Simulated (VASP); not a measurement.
# Te2MoH in VASP: a series of runs

The runs below take Te2MoH through single point, with PBE+D3(BJ).

Everything below comes from runs of VASP 6.6.1. Logs are shortened: lines on timing, memory, paths and dates and some standing lists are left out, and cuts for length are marked.

## Step 1: The cell of the first run

The cell holds a slab with vacuum, 4 atoms: a = 3.505 Å, b = 3.505 Å, c = 20.733 Å, α = 90.00°, β = 90.00°, γ = 120.00°.

## Step 2: Single point, PBE+D3(BJ), collinear spin

The input, INCAR:

```
SYSTEM = Te2MoH
  PREC = Accurate
  ENCUT = 400
  EDIFF = 1E-6
  ISMEAR = 0
  SIGMA = 0.05
  LREAL = .False.
  LASPH = .True.
  NELM = 200
  ALGO = Normal
  ISIF = 2
  LWAVE = .False.
  LCHARG = .True.
  ISPIN = 2
  MAGMOM = 0 0 0 1
  LORBIT = 11
  LMAXMIX = 4
  LDIPOL = .True.
  IDIPOL = 3
  DIPOL = 0.5 0.5 0.333
  GGA = PE
  IVDW = 12
  LELF = .True.
  LVHAR = .True.
  LVACPOTAV = .True.
  NBANDS = 26
  GGA_COMPAT = .False.
  NELMDL = -8
```

The input, KPOINTS:

```
regular mesh
0
Gamma
  9 9 1
  0 0 0
```

The input, POSCAR:

```
Te2MoH
1.0
    3.5045967039      0.0000000000      0.0000000000
   -1.7522983519      3.0350697756      0.0000000000
    0.0000000000      0.0000000000     20.7332153152
Mo Te H
1 2 1
Direct
    0.0000000000      0.0000000000      0.2805453746
    0.3333333333      0.6666666667      0.3681636060
    0.3333333333      0.6666666667      0.1929271432
    0.3333333333      1.1666666667      0.4887430705
```

Potentials or basis: VASP PAW PBE potentials, release 64 (Mo_sv, Te, H).

Started as:

```console
> cat potpaw_PBE.64/Mo_sv/POTCAR potpaw_PBE.64/Te/POTCAR potpaw_PBE.64/H/POTCAR > POTCAR
> mpirun -np 1 vasp_std > vasp.out
```

OUTCAR:

```text
SYSTEM = Te2MoH
   PREC = Accurate
   ENCUT = 400
   EDIFF = 1E-6
   ISMEAR = 0
   LREAL = .False.
   LASPH = .True.
   NELM = 200
   ISIF = 2
   ISPIN = 2
   LORBIT = 11
   GGA = PE
   IVDW = 12
   NELMDL = -8
 IVDW          = 12

 ion  position               nearest neighbor table
   1  0.000  0.000  0.281-   2 2.72   3 2.72   2 2.72   3 2.72   2 2.72   3 2.72
   2  0.333  0.667  0.368-   1 2.72   1 2.72   1 2.72   3 3.63
   3  0.333  0.667  0.193-   1 2.72   1 2.72   1 2.72   2 3.63
   4  0.333  0.167  0.489-

  LATTYP: Found a hexagonal cell.
 ALAT       =     3.5045967039
 C/A-ratio  =     5.9160060535

  Lattice vectors:

 A1 = (   3.5045967039,   0.0000000000,   0.0000000000)
 A2 = (  -1.7522983519,   3.0350697756,   0.0000000000)
 A3 = (   0.0000000000,   0.0000000000,  20.7332153152)

Analysis of symmetry for initial positions (statically):
=====================================================================
 Subroutine PRICEL returns:
 Original cell was already a primitive cell.

 Routine SETGRP: Setting up the symmetry group for a
 hexagonal supercell.

 Subroutine GETGRP returns: Found  2 space group operations
 (whereof  2 operations were pure point group operations)
 out of a pool of 24 trial point group operations.

The static configuration has the point symmetry C_1h.

Analysis of symmetry for dynamics (positions and initial velocities):
=====================================================================
 Subroutine PRICEL returns:
 Original cell was already a primitive cell.

 Routine SETGRP: Setting up the symmetry group for a
 hexagonal supercell.

 Subroutine GETGRP returns: Found  2 space group operations
 (whereof  2 operations were pure point group operations)
 out of a pool of 24 trial point group operations.

The dynamic configuration has the point symmetry C_1h.

Analysis of structural, dynamic, and magnetic symmetry:
=====================================================================
 Subroutine PRICEL returns:
 Original cell was already a primitive cell.

 Routine SETGRP: Setting up the symmetry group for a
 hexagonal supercell.

 Subroutine GETGRP returns: Found  2 space group operations
 (whereof  2 operations were pure point group operations)
 out of a pool of 24 trial point group operations.

The overall configuration has the point symmetry C_1h.

 Subroutine INISYM returns: Found  2 space group operations
 (whereof  2 operations are pure point group operations),
[... 129 lines left out ...]
   LRPA    =     F    only Hartree local field effects (RPA)
 spin polarized calculation
 Gauss-broadening in eV      SIGMA  =   0.05
  energy-cutoff  :      400.00
  volume of cell :      220.53
 maximum number of plane-waves:      4024
   NGX = 11   NGY = 11   NGZ = 67

 dipolmoment           0.000000      0.000000     -0.004055 electrons x Angstroem

 number of electron      27.0000007 magnetization       1.0000001

 dipolmoment           0.000000      0.000000      0.028064 electrons x Angstroem

 Free energy of the ion-electron system (eV)
  ---------------------------------------------------
  ext. energy  EPLUGINS =         0.00000000
  ---------------------------------------------------
  free energy    TOTEN  =       -19.15529761 eV

  energy without entropy =      -19.15529761  energy(sigma->0) =      -19.15529761

 E-fermi :  -0.2147     XC(G=0):  -4.3967

 val. band max:       -0.5397343788   @ k =   0.3333   0.3333   0.0000
 cond. band min:       0.3966743066   @ k =  -0.1111   0.3333   0.0000
 fundamental gap:      0.9364086854
 Fermi energy:        -0.2146594706

 spin component 1

 k-point     1 :       0.0000    0.0000    0.0000
  band No.  band energies     occupation
      1     -61.2125      1.00000
      2     -35.3965      1.00000
      3     -35.2517      1.00000
      4     -35.2483      1.00000
      5     -13.2702      1.00000
      6     -12.3411      1.00000
[... 661 lines left out ...]
     24       8.1039      0.00000
     25       8.5547      0.00000

 [... further k-points ...]

 spin component 2

 k-point     1 :       0.0000    0.0000    0.0000
  band No.  band energies     occupation
      1     -61.1773      1.00000
      2     -35.3550      1.00000
      3     -35.2130      1.00000
      4     -35.2122      1.00000
      5     -13.2535      1.00000
      6     -12.3256      1.00000
[... 661 lines left out ...]
     24       8.3641      0.00000
     25       8.8359      0.00000

 [... further k-points ...]

 [bands above 25 left out]

------------------------ aborting loop because EDIFF is reached ----------------------------------------

 Edisp (eV)   -1.28847

 E8    (eV) :    -0.6100

  FORCE on cell =-STRESS in cart. coord.  units (eV):
  Direction    XX          YY          ZZ          XY          YZ          ZX
  --------------------------------------------------------------------------------------
  -------------------------------------------------------------------------------------
  Total      -0.22385    -0.21513    -0.43551    -0.00756     0.01212     0.02099
  in kB      -1.62631    -1.56291    -3.16401    -0.05491     0.08804     0.15249
  external pressure =       -2.12 kB  Pullay stress =        0.00 kB

 VOLUME and BASIS-vectors are now :
 -----------------------------------------------------------------------------
  energy-cutoff  :      400.00
  volume of cell :      220.53
      direct lattice vectors                 reciprocal lattice vectors
     3.504596704  0.000000000  0.000000000     0.285339537  0.164740858  0.000000000
    -1.752298352  3.035069776  0.000000000     0.000000000  0.329481717  0.000000000
     0.000000000  0.000000000 20.733215315     0.000000000  0.000000000  0.048231786

 POSITION                                       TOTAL-FORCE (eV/Angst)
 -----------------------------------------------------------------------------------
      0.00000      0.00000      5.81661        -0.002223     -0.001283      0.021352
     -0.00000      2.02338      7.63322         0.002661      0.001536      0.108704
     -0.00000      2.02338      4.00000        -0.002952     -0.001704     -0.015269
      0.87615      0.50584     10.13322         0.002514      0.001451     -0.114786
 -----------------------------------------------------------------------------------
    total drift:                               -0.000001     -0.000001      0.000092

  FREE ENERGIE OF THE ION-ELECTRON SYSTEM (eV)
  ---------------------------------------------------
  free  energy   TOTEN  =       -20.4437707560 eV

  energy  without entropy=      -20.4437707560  energy(sigma->0) =      -20.44377076

 vacuum level on the upper side and lower side of the slab         4.768         4.291

 total charge

# of ion       s       p       d       tot
------------------------------------------
    1        2.253   6.148   3.987  12.388
    2        1.388   1.967   0.064   3.419
    3        1.384   1.983   0.062   3.428
    4        0.383   0.001   0.000   0.383
--------------------------------------------------
tot          5.408  10.098   4.113  19.619

 magnetization (x)

# of ion       s       p       d       tot
------------------------------------------
    1        0.003   0.002   0.053   0.057
    2        0.013   0.019   0.002   0.034
    3        0.000   0.000   0.000   0.001
    4        0.357   0.000   0.000   0.357
--------------------------------------------------
tot          0.373   0.022   0.054   0.449
```

OSZICAR:

```text
N       E                     dE             d eps       ncg     rms          rms(c)
DAV:   1     0.105851046033E+03    0.10585E+03   -0.11797E+04  3392   0.658E+02
DAV:   2    -0.123048139835E+02   -0.11816E+03   -0.11254E+03  3342   0.159E+02
DAV:   3    -0.195807462045E+02   -0.72759E+01   -0.71736E+01  3216   0.329E+01
[... 21 lines left out ...]
DAV:  25    -0.191552744981E+02   -0.10375E-04   -0.13479E-07  2380   0.123E-03    0.865E-04
DAV:  26    -0.191552907148E+02   -0.16217E-04   -0.55519E-07  2434   0.178E-03    0.660E-04
DAV:  27    -0.191552947802E+02   -0.40654E-05   -0.90257E-08  2362   0.749E-04    0.313E-04
DAV:  28    -0.191552968959E+02   -0.21157E-05   -0.35696E-08  2212   0.475E-04    0.132E-04
DAV:  29    -0.191552976118E+02   -0.71594E-06   -0.92078E-09  2222   0.263E-04
   1 F= -.20443771E+02 E0= -.20443771E+02  d E =-.161273E-21  mag=     1.0000
```

stdout:

```text
POSCAR found type information on POSCAR MoTeH
 POSCAR found :  3 types and       4 ions
 scaLAPACK will be used
 LDA part: xc-table for (Slater+PW92), standard interpolation
 POSCAR, INCAR and KPOINTS ok, starting setup
 FFT: planning ... GRIDC
 FFT: planning ... GRID_SOFT
 FFT: planning ... GRID
 WAVECAR not read
 entering main loop
 -----------------------------------------------------------------------------
|                                                                             |
|           W    W    AA    RRRRR   N    N  II  N    N   GGGG   !!!           |
|           W    W   A  A   R    R  NN   N  II  NN   N  G    G  !!!           |
|           W    W  A    A  R    R  N N  N  II  N N  N  G       !!!           |
|           W WW W  AAAAAA  RRRRR   N  N N  II  N  N N  G  GGG   !            |
|           WW  WW  A    A  R   R   N   NN  II  N   NN  G    G                |
|           W    W  A    A  R    R  N    N  II  N    N   GGGG   !!!           |
|                                                                             |
|     Did not find any points to average over, which means that no vacuum     |
|     field-free region was found. Please increase the size of  your cell     |
|     in the dimension of the dipole correction to obtain accurate            |
|     workfunction values.                                                    |
|                                                                             |
 -----------------------------------------------------------------------------
```

Wall time 10 min (1 thread of Intel Xeon 8259CL, shared host); peak memory 0.43 GiB.

Results:

* Free energy: -20.4438 eV
* Largest force: 0.115 eV/Å
* Band gap on the k mesh: 0.94 eV (least direct gap 1.16 eV)
* Net moment: 1.00 μB per cell
* Site moments: Mo +0.06; Te +0.03, +0.00; H +0.36 μB
* Valence electrons inside the program's atomic spheres: Mo 12.39; Te 3.42, 3.43; H 0.38
* Dispersion energy per atom: -0.322 eV

Forces on the atoms (eV/Å):
```
Mo  -0.002 -0.001  0.021
Te   0.003  0.002  0.109
Te  -0.003 -0.002 -0.015
H    0.003  0.001 -0.115
```

Levels at points of the mesh, in eV from the valence-band top:
Spin up:
| k point | band 11 | band 12 | band 13 | band 14 | band 15 | band 16 | band 17 | band 18 |
| --- | --- | --- | --- | --- | --- | --- | --- | --- |
| (0.00, 0.00, 0.00) | -1.30 | -0.85 | -0.85 | -0.25 | 3.18 | 3.18 | 3.45 | 3.46 |
Spin down:
| k point | band 11 | band 12 | band 13 | band 14 | band 15 | band 16 |
| --- | --- | --- | --- | --- | --- | --- |
| (0.00, 0.00, 0.00) | -0.82 | -0.82 | -0.70 | 1.70 | 3.19 | 3.20 |

Caveat: spin-orbit coupling is left out, which moves the levels of the heavy elements.

## Step 3: Single point, PBE+D3(BJ), collinear spin

The input, INCAR:

```
SYSTEM = Te2MoH
  PREC = Accurate
  ENCUT = 400
  EDIFF = 1E-6
  ISMEAR = 0
  SIGMA = 0.05
  LREAL = .FALSE.
  LASPH = .TRUE.
  NELM = 200
  ALGO = Normal
  ISIF = 2
  LWAVE = .FALSE.
  LCHARG = .TRUE.
  ISPIN = 2
  MAGMOM = 0 0 0 1
  LORBIT = 11
  LMAXMIX = 4
  LDIPOL = .TRUE.
  IDIPOL = 3
  DIPOL = 0.5 0.5 0.333
  GGA = PE
  IVDW = 12
  LELF = .TRUE.
  LVHAR = .TRUE.
  LVACPOTAV = .TRUE.
  NBANDS = 26
  GGA_COMPAT = .FALSE.
  NELMDL = -8
```

The input, KPOINTS:

```
regular mesh
0
G
  9 9 1
  0 0 0
```

Changes to POSCAR since step 2:

```diff
@@ -11,2 +11,2 @@
     0.3333333333      0.6666666667      0.1929271432
-    0.3333333333      1.1666666667      0.4887430705
+    0.5000000000      1.0000000000      0.4887430705
```

Potentials or basis: VASP PAW PBE potentials, release 64 (Mo_sv, Te, H).

Started as:

```console
> cat potpaw_PBE.64/Mo_sv/POTCAR potpaw_PBE.64/Te/POTCAR potpaw_PBE.64/H/POTCAR > POTCAR
> mpirun -np 1 vasp_std > vasp.out
```

Wall time 10 min (1 thread of Intel Xeon 8259CL, shared host); peak memory 0.44 GiB.

The run converged. Its results:

```yaml
Free_energy: -20.4436 eV
Largest_force: 0.154 eV/Å
Band_gap_on_the_k_mesh: 0.97 eV (least direct gap 1.15 eV)
Net_moment: 1.00 μB per cell
Site_moments: Mo +0.08; Te +0.04, -0.00; H +0.34 μB
Valence_electrons_inside_the_program's_atomic_spheres: Mo 12.39; Te 3.42, 3.43; H 0.39
Dispersion_energy_per_atom: -0.322 eV
```

Forces on the atoms (eV/Å):
```
Mo   0.000 -0.038  0.031
Te   0.000  0.029  0.140
Te   0.000 -0.002 -0.017
H    0.000  0.010 -0.154
```

Levels at points of the mesh, in eV from the valence-band top:
Spin up:
| k point | band 11 | band 12 | band 13 | band 14 | band 15 | band 16 | band 17 | band 18 |
| --- | --- | --- | --- | --- | --- | --- | --- | --- |
| (0.00, 0.00, 0.00) | -1.23 | -0.87 | -0.86 | -0.14 | 3.16 | 3.17 | 3.45 | 3.45 |
Spin down:
| k point | band 9 | band 10 | band 11 | band 12 | band 13 | band 14 | band 15 | band 16 | band 17 | band 18 |
| --- | --- | --- | --- | --- | --- | --- | --- | --- | --- | --- |
| (0.00, 0.00, 0.00) | -1.60 | -1.59 | -0.82 | -0.81 | -0.72 | 1.70 | 3.20 | 3.20 | 3.48 | 3.48 |

Caveat: spin-orbit coupling is left out, which moves the levels of the heavy elements.
